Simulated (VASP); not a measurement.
# MnS (F-43m) in VASP: settings compared

MnS is run at these levels: PBE, r2SCAN, PBE+U; tasks: single point.

Everything below comes from runs of VASP 6.6.1. Logs are shortened: lines on timing, memory, paths and dates and some standing lists are left out, and cuts for length are marked.

## 1. The cell of the first run

Symmetry: F-43m, No. 216, cubic system. Conventional cell: a = 5.600 Å, b = 5.600 Å, c = 5.600 Å, α = 90.00°, β = 90.00°, γ = 90.00°. Within 3.2 Å of Mn (site symmetry -43m) lie 4 S at 2.42 Å. S (site symmetry -43m) has 4 Mn at 2.42 Å within 3.2 Å.

## 2. Single point, PBE

INCAR

```
SYSTEM = MnS
PREC = Accurate
ENCUT = 520
EDIFF = 1E-6
ISMEAR = -1
SIGMA = 0.05
LREAL = .FALSE.
LASPH = .TRUE.
NELM = 60
ALGO = Normal
ISIF = 2
LWAVE = .FALSE.
LCHARG = .TRUE.
GGA = PE
LELF = .TRUE.
LVHAR = .TRUE.
NBANDS = 27
```

KPOINTS

```
regular mesh
0
G
  4 8 8
  0 0 0
```

POSCAR

```
MnS
1.0
    0.0000000000      5.6000000000      5.6000000000
    2.8000000000      0.0000000000      2.8000000000
    2.8000000000      2.8000000000      0.0000000000
Mn S
2 2
Direct
    0.0000000000      0.0000000000      0.0000000000
    0.5000000000      0.0000000000      0.0000000000
    0.1250000000      0.2500000000      0.2500000000
    0.6250000000      0.2500000000      0.2500000000
```

Potentials or basis: VASP PAW PBE potentials, release 64 (Mn_pv, S).

Started as:

```sh
$ cat potpaw_PBE.64/Mn_pv/POTCAR potpaw_PBE.64/S/POTCAR > POTCAR
$ mpirun -np 1 vasp_std > vasp.out
```

OUTCAR:

```text
SYSTEM = MnS
   PREC = Accurate
   ENCUT = 520
   EDIFF = 1E-6
   ISMEAR = -1
   LREAL = .FALSE.
   LASPH = .TRUE.
   NELM = 60
   ISIF = 2
   GGA = PE

 ion  position               nearest neighbor table
   1  0.000  0.000  0.000-   3 2.42   4 2.42   3 2.42   3 2.42
   2  0.500  0.000  0.000-   3 2.42   4 2.42   4 2.42   4 2.42
   3  0.125  0.250  0.250-   1 2.42   1 2.42   1 2.42   2 2.42
   4  0.625  0.250  0.250-   2 2.42   2 2.42   1 2.42   2 2.42

  LATTYP: Found a trigonal (rhomboedric) cell.
 ALAT       =     6.8585712798
 COS(alpha) =     0.8333333333

  Lattice vectors:

 A1 = (   2.8000000000,  -2.8000000000,  -5.6000000000)
 A2 = (   5.6000000000,  -2.8000000000,  -2.8000000000)
 A3 = (   2.8000000000,  -5.6000000000,  -2.8000000000)

Analysis of symmetry for initial positions (statically):
=====================================================================
 Subroutine PRICEL returns following result:

  LATTYP: Found a face centered cubic cell.
 ALAT       =     5.6000000000

  Lattice vectors:

 A1 = (   0.0000000000,   2.8000000000,   2.8000000000)
 A2 = (   2.8000000000,   0.0000000000,   2.8000000000)
 A3 = (   2.8000000000,   2.8000000000,   0.0000000000)

   2 primitive cells build up your supercell.

 Routine SETGRP: Setting up the symmetry group for a
 trigonal (rhombohedral) supercell.

 Subroutine GETGRP returns: Found  6 space group operations
 (whereof  6 operations were pure point group operations)
 out of a pool of 12 trial point group operations.

The static configuration has the point symmetry C_3v.

Analysis of symmetry for dynamics (positions and initial velocities):
=====================================================================
 Subroutine PRICEL returns following result:

  LATTYP: Found a face centered cubic cell.
 ALAT       =     5.6000000000

  Lattice vectors:

 A1 = (   0.0000000000,   2.8000000000,   2.8000000000)
 A2 = (   2.8000000000,   0.0000000000,   2.8000000000)
 A3 = (   2.8000000000,   2.8000000000,   0.0000000000)

   2 primitive cells build up your supercell.

 Routine SETGRP: Setting up the symmetry group for a
 trigonal (rhombohedral) supercell.

 Subroutine GETGRP returns: Found  6 space group operations
 (whereof  6 operations were pure point group operations)
 out of a pool of 12 trial point group operations.

The dynamic configuration has the point symmetry C_3v.

 Subroutine INISYM returns: Found  6 space group operations
 (whereof  6 operations are pure point group operations),
 and found     2 'primitive' translations

----------------------------------------------------------------------------------------

                                     Primitive cell

  volume of cell :      43.9040

  direct lattice vectors                    reciprocal lattice vectors
     0.000000000  2.800000000  2.800000000    -0.178571429  0.178571429  0.178571429
     2.800000000  0.000000000  2.800000000     0.178571429 -0.178571429  0.178571429
     2.800000000  2.800000000  0.000000000     0.178571429  0.178571429 -0.178571429

  length of vectors
     3.959797975  3.959797975  3.959797975     0.309294787  0.309294787  0.309294787

  position of ions in fractional coordinates (direct lattice)
     0.000000000  0.000000000  0.000000000
     0.250000000  0.250000000  0.250000000

  ion indices of the primitive-cell ions
   primitive index   ion index
                 1           1
                 2           3

----------------------------------------------------------------------------------------

 KPOINTS: regular mesh

Automatic generation of k-mesh.
 Grid dimensions read from file:
 generate k-points for:    4    8    8

 Generating k-lattice:

  Cartesian coordinates                     Fractional coordinates (reciprocal lattice)
    -0.022321429  0.022321429  0.022321429     0.250000000  0.000000000  0.000000000
     0.022321429 -0.022321429  0.022321429     0.000000000  0.125000000  0.000000000
     0.022321429  0.022321429 -0.022321429     0.000000000  0.000000000  0.125000000

  Length of vectors
     0.038661848  0.038661848  0.038661848

  Shift w.r.t. Gamma in fractional coordinates (k-lattice)
     0.000000000  0.000000000  0.000000000

 -----------------------------------------------------------------------------
|                                                                             |
|           W    W    AA    RRRRR   N    N  II  N    N   GGGG   !!!           |
|           W    W   A  A   R    R  NN   N  II  NN   N  G    G  !!!           |
|           W    W  A    A  R    R  N N  N  II  N N  N  G       !!!           |
|           W WW W  AAAAAA  RRRRR   N  N N  II  N  N N  G  GGG   !            |
|           WW  WW  A    A  R   R   N   NN  II  N   NN  G    G                |
|           W    W  A    A  R    R  N    N  II  N    N   GGGG   !!!           |
|                                                                             |
|     Your reciprocal lattice and k-lattice belong to different lattice       |
|     classes:                                                                |
|                                                                             |
|        The reciprocal lattice is rhombohedral (trigonal),                   |
|        whereas your k-lattice is body-centered cubic.                       |
|                                                                             |
|     Results are often still useful ...                                      |
|                                                                             |
 -----------------------------------------------------------------------------

 Subroutine IBZKPT returns following result:
 ===========================================

 Found     35 irreducible k-points:

 Following reciprocal coordinates:
            Coordinates               Weight
  0.000000  0.000000  0.000000      1.000000
  0.250000  0.000000  0.000000      2.000000
  0.500000  0.000000  0.000000      1.000000
  0.000000  0.125000  0.000000      6.000000
  0.250000  0.125000  0.000000      6.000000
  0.500000  0.125000  0.000000      6.000000
[... 16 lines left out ...]
  0.250000  0.375000  0.125000     12.000000
  0.500000  0.375000  0.125000     12.000000
 [... further k-points ...]
   k-points           NKPTS =     35   k-points in BZ     NKDIM =     35   number of bands    NBANDS=     27
   number of dos      NEDOS =    301   number of ions     NIONS =      4
   total plane-waves  NPLWV =  54000
   dimension x,y,z NGX =    60 NGY =   30 NGZ =   30
   dimension x,y,z NGXF=   120 NGYF=   60 NGZF=   60
   ions per type =               2   2
   NGX,Y,Z   is equivalent  to a cutoff of  12.60, 12.60, 12.60 a.u.
   NGXF,Y,Z  is equivalent  to a cutoff of  25.19, 25.19, 25.19 a.u.
 SYSTEM =  MnS
   PREC   = accura    normal or accurate (medium, high low for compatibility)
   ISTART =      0    job   : 0-new  1-cont  2-samecut
   ICHARG =      2    charge: 1-file 2-atom 10-const
   ISPIN  =      1    spin polarized calculation?
   LNONCOLLINEAR =      F non collinear calculations
   LSORBIT =      F    spin-orbit coupling
   LASPH  =      T    aspherical Exc in radial PAW
   ENCUT  =  520.0 eV  38.22 Ry    6.18 a.u.  14.73  7.36  7.36*2*pi/ulx,y,z
   NELM   =     60;   NELMIN=  2; NELMDL= -5     # of ELM steps
   EDIFF  = 0.1E-05   stopping-criterion for ELM
   LREAL  =      F    real-space projection
[... 7 lines left out ...]
   TEBEG  =    0.0;   TEEND  =   0.0 temperature during run
   PSTRESS=    0.0 pullay stress
   NELECT =      38.0000    total number of electrons
   NUPDOWN=      -1.0000    fix difference up-down
   EMIN   =  10.00;   EMAX   =-10.00  energy-range for DOS
   EFERMI =   0.00;   METHOD = LEGACY
   ISMEAR =    -1;   SIGMA  =   0.05  broadening in eV -4-tet -1-fermi 0-gaus
   EFERMI_NEDOS =   21; number of points for ismear=-14 and -15
   IALGO  =     38    algorithm
   IMIX   =      4    mixing-type and parameters
     AMIX     =   0.40;   BMIX     =  1.00
     AMIX_MAG =   1.60;   BMIX_MAG =  1.00
  volume/ion in A,a.u.               =      21.95       148.14
  Fermi-wavevector in a.u.,A,eV,Ry     =   1.238297  2.340041 20.862879  1.533378
  Thomas-Fermi vector in A             =   2.372828
   LORBIT       =      0    0 simple, 1 ext, 2 COOP (PROOUT), +10 PAW based schemes
   GGA     = PE    functional components
   LHFCALC =     F    Hartree Fock is set to
   AEXX    =    0.0000 exact exchange contribution
   IVDW    =     0    specifies the selected vdW correction
   LEPSILON=     F    determine dielectric tensor
   LRPA    =     F    only Hartree local field effects (RPA)
 non-spin polarized calculation
  energy-cutoff  :      520.00
  volume of cell :       87.81
 maximum number of plane-waves:      2413
 NGX is ok and might be reduce to    60
   NGX = 29   NGY = 15   NGZ = 15

 number of electron      37.9999980 magnetization

 Free energy of the ion-electron system (eV)
  ---------------------------------------------------
  ext. energy  EPLUGINS =         0.00000000
  ---------------------------------------------------
  free energy    TOTEN  =       -25.02434375 eV

  energy without entropy =      -24.95975857  energy(sigma->0) =      -24.99205116

 E-fermi :   3.7811     XC(G=0):  -9.4256

 val. band max:        3.7802305956   @ k =  -0.2500   0.5000   0.1250
 cond. band min:       3.7828883343   @ k =   0.0000   0.2500   0.1250
 fundamental gap:      0.0026577388
 Fermi energy:         3.7811070809

 k-point     1 :       0.0000    0.0000    0.0000
  band No.  band energies     occupation
      1     -43.9288      2.00000
      2     -43.9255      2.00000
      3     -43.9255      2.00000
      4     -43.9248      2.00000
      5     -43.9248      2.00000
      6     -43.9248      2.00000
[... 19 lines left out ...]
     26       7.8668      0.00000
     27      10.7300      0.00000

 k-point     2 :       0.2500    0.0000    0.0000
  band No.  band energies     occupation
      1     -43.9282      2.00000
      2     -43.9254      2.00000
      3     -43.9254      2.00000
      4     -43.9254      2.00000
      5     -43.9249      2.00000
      6     -43.9249      2.00000
[... 652 lines left out ...]
 k-point    24 :       0.5000    0.3750    0.1250
  band No.  band energies     occupation
      1     -43.9279      2.00000
      2     -43.9272      2.00000
      3     -43.9271      2.00000
      4     -43.9260      2.00000
      5     -43.9259      2.00000
      6     -43.9254      2.00000
[... 19 lines left out ...]
     26       9.6073      0.00000
     27       9.9865      0.00000

 [... further k-points ...]

------------------------ aborting loop because EDIFF is reached ----------------------------------------

  FORCE on cell =-STRESS in cart. coord.  units (eV):
  Direction    XX          YY          ZZ          XY          YZ          ZX
  --------------------------------------------------------------------------------------
  -------------------------------------------------------------------------------------
  Total      -11.3714518    -11.3714518    -11.3714518      0.0000105     -0.0000105      0.0000105
  in kB     -207.4877267   -207.4877267   -207.4877267      0.0001923     -0.0001923      0.0001923
  external PRESSURE =    -207.4877267 kB  Pullay stress =       0.0000000 kB

 VOLUME and BASIS-vectors are now :
 -----------------------------------------------------------------------------
  energy-cutoff  :      520.00
  volume of cell :       87.81
      direct lattice vectors                 reciprocal lattice vectors
     0.000000000  5.600000000  5.600000000    -0.089285714  0.089285714  0.089285714
     2.800000000  0.000000000  2.800000000     0.178571429 -0.178571429  0.178571429
     2.800000000  2.800000000  0.000000000     0.178571429  0.178571429 -0.178571429

 POSITION                                       TOTAL-FORCE (eV/Angst)
 -----------------------------------------------------------------------------------
      0.00000      0.00000      0.00000         0.000002     -0.000002     -0.000002
      0.00000      2.80000      2.80000         0.000002     -0.000002     -0.000002
      1.40000      1.40000      1.40000        -0.000002      0.000002      0.000002
      1.40000      4.20000      4.20000        -0.000002      0.000002      0.000002
 -----------------------------------------------------------------------------------
    total drift:                               -0.000003      0.000000      0.000000

  FREE ENERGIE OF THE ION-ELECTRON SYSTEM (eV)
  ---------------------------------------------------
  free  energy   TOTEN  =       -25.0243437453 eV

  energy  without entropy=      -24.9597585712  energy(sigma->0) =      -24.99205116
```

Run time: 51 s. Hardware: 1 thread of AMD EPYC 9R45 (Zen 5), shared host; peak memory 0.22 GiB.

What came out:

| Quantity | Value |
| --- | --- |
| Free energy | -25.0243 eV |
| Pressure | -20.7 GPa |
| Band gap on the k mesh | zero (bands 19 and 20 overlap by 0.85 eV) |

Levels at points of the mesh, in eV from the Fermi level:
```
           k point  band 15  band 16  band 17  band 18  band 19  band 20  band 21  band 22  band 23  band 24
(0.00, 0.00, 0.00)    -0.40    -0.40    -0.28    -0.28    -0.19     1.09     1.09     1.97     2.02     2.02
(0.50, 0.00, 0.00)    -0.41    -0.41    -0.41    -0.41     0.67     0.67     1.60     1.60     1.60     1.60
(0.00, 0.50, 0.00)    -0.73    -0.28    -0.28    -0.19    -0.17    -0.09     0.20     0.20     1.09     1.09
(0.50, 0.50, 0.00)    -0.65    -0.65    -0.23    -0.23    -0.18    -0.18     0.67     0.67     0.68     0.68
```

Caveat: the cell stands under tension; the run has no spin polarisation; semilocal functionals often make such compounds metallic where correlation or magnetic order opens a gap, which also shifts bond lengths. With open d or f shells a metallic result of PBE can be an artefact of self-interaction; +U or a hybrid may open a gap.

(Part 1 of 2 ends here.)
